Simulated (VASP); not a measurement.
Here is a VASP 6.6.1 calculation.

The input INCAR:

```
PREC = Accurate
ENCUT = 520
EDIFF = 1E-8
ISMEAR = 0
SIGMA = 0.01
LREAL = False
LASPH = True
NELM = 60
ALGO = Normal
ISIF = 2
LWAVE = False
LCHARG = False
GGA = PS
IBRION = 8
NSW = 1
LEPSILON = True
```

File KPOINTS:

```
Automatic mesh
0
Gamma
  9 9 4
```

POSCAR

```
MgO
1.0
    3.3019727028      0.0000000001      0.0000000000
   -1.6509863515      2.8595922432      0.0000000000
    0.0000000000      0.0000000000      5.0244785980
Mg O
2 2
Direct
    0.3333333333      0.6666666667     -0.0108833784
    0.6666666667      0.3333333333      0.4891166216
    0.3333333333      0.6666666667      0.3858833784
    0.6666666667      0.3333333333      0.8858833784
```

Potentials or basis: VASP PAW PBE potentials, release 64 (Mg, O).

Run with:

```console
$ cat potpaw_PBE.64/Mg/POTCAR potpaw_PBE.64/O/POTCAR > POTCAR
$ mpirun -np 1 vasp_std > vasp.out
```

Q: Predict the electronic dielectric tensor (diagonal).

A: 2.98, 2.98, 3.09.

Q: Estimate the Born charges (mean of the diagonal).

A: Mg +1.83; O -1.83 e.

Q: What does it give for the highest phonon frequency at Γ, LO-TO splitting left out?

A: 523 cm⁻¹.

Phonon frequencies in cm⁻¹ (negative: imaginary):
```csv
q point,frequencies
"(0.000, 0.000, 0.000)",0 0 0 191 191 433 435 520 520 522 523 523
```

Caveat: the structure was generated, so it needn't be the stable form of MgO.

The PBEsol phonon run behind this needed 9 min on one MPI rank of Intel Xeon Platinum 8375C (Ice Lake). The host was shared with other jobs.
